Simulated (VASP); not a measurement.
Runs of VASP 6.6.1 on ZrC. The structure is that of space group Fm-3m (No. 225), or close to it. The cells are those of the table. 

| cell | gap on the mesh (eV) | pressure (GPa) |
| --- | --- | --- |
| a = 3.349, b = 3.349, c = 3.374 Å, angles 59.8, 59.8, 60.5°, 2 atoms | none | -4.9 |
| a = 3.349, b = 3.349, c = 3.324 Å, angles 60.2, 60.2, 59.5°, 2 atoms | none | (a) |
| a = 3.374, b = 3.374, c = 3.423 Å, angles 59.5, 59.5, 61.0°, 2 atoms | none | -10.2 |
| a = 3.374, b = 3.374, c = 3.324 Å, angles 60.5, 60.5, 59.0°, 2 atoms | none | -4.6 |
| a = 3.324, b = 3.324, c = 3.374 Å, angles 59.5, 59.5, 61.0°, 2 atoms | none | -1.4 |
| a = 3.349, b = 3.349, c = 3.274 Å, angles 60.7, 60.7, 58.5°, 2 atoms | none | 2.4 |
| a = 3.324, b = 3.324, c = 3.274 Å, angles 60.5, 60.5, 59.0°, 2 atoms | none | (b) |

Alike in all rows: task single point; level PBE; potentials or basis VASP PAW PBE potentials, release 64 (Zr_sv, C); no spin polarisation; k mesh 18 × 18 × 18; cutoff (eV) 520; smearing gaussian 0.15 eV.

**Question.** Fill in the values left out.

**Answer.** (a) -1.8; (b) 5.4.

Caveats: the cell stands under tension (at least some runs); the stress differs along the axes, from -13 to -4 GPa (at least some runs); the stress differs along the axes, from -11 to -2 GPa (at least some runs); the stress differs along the axes, from -5 to 6 GPa (at least some runs); the stress differs along the axes, from -8 to 8 GPa (at least some runs); the stress differs along the axes, from -2 to 9 GPa (at least some runs).

A k mesh can miss the band edges, and the runs leave out spin-orbit coupling on Zr.

A gap of «none» marks levels without a gap at the run's occupations.

Timing: 7 timed runs behind this (PBE single point; inputs of 2 atoms) took 70 to 92 s of wall time each (median 89 s), on one MPI rank of Intel Xeon 6975P-C (Granite Rapids). Launch command: `mpirun -np 1 vasp_std > vasp.out`. The hosts were shared, so the times are rough.
